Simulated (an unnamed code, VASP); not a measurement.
# CaF2 in VASP and in the unnamed code

```
CELL_PARAMETERS angstrom
0.00000 2.71038 2.65617
2.71038 0.00000 2.65617
2.71038 2.71038 0.00000
ATOMIC_POSITIONS crystal
Ca 0.00000 0.00000 0.00000
F 0.25000 0.25000 0.25000
F 0.75000 0.75000 0.75000
```

Change from the starting cell: strain -0.0200 x Voigt [0, 0, 1, 0, 0, 0], atoms carried along.

Alike in both runs: task single point; functional PBEsol; k mesh 8 × 8 × 8; occupations gaussian, width 0.05 eV; no spin polarisation.

|  | VASP | unnamed code |
| --- | --- | --- |
| version | VASP 6.6.1 | unnamed code |
| potentials or method | VASP PAW PBE potentials, release 64 (Ca_sv, F), cutoff 600 eV | scalar-relativistic, plane waves, PAW |
| valence electrons in the cell | 24 | 24 |

|  | VASP | unnamed code | unnamed code less VASP |
| --- | --- | --- | --- |
| gap on the k mesh at the Fermi level (eV) | 7.25 | 7.27 | +0.022 |
| least direct gap on the mesh (eV) | 7.50 | 7.52 | +0.021 |
| pressure (GPa) | 2.2 | 1.8 | -0.34 |
| traceless stress, the component that is largest in VASP (GPa) | 1.63 | 1.64 | +0.016 |

VASP's potentials were made for PBE, not for PBEsol. The functional is the same, so the differences come from potentials, cutoffs and numerics.

Run times:

- unnamed code: 0.64 s of wall time on 1 thread of an AMD EPYC 9R45 (Zen 5), started by `dft run input.yaml --threads 1 --pin off --max-ram 2560MiB --backend cpu --events-out ev --progress --plain --runs-dir out`.

Each run was timed once on a shared host, so it is rough. A time includes anything else that the run computed. The unnamed code was a development build. These times show the scale of the cost.
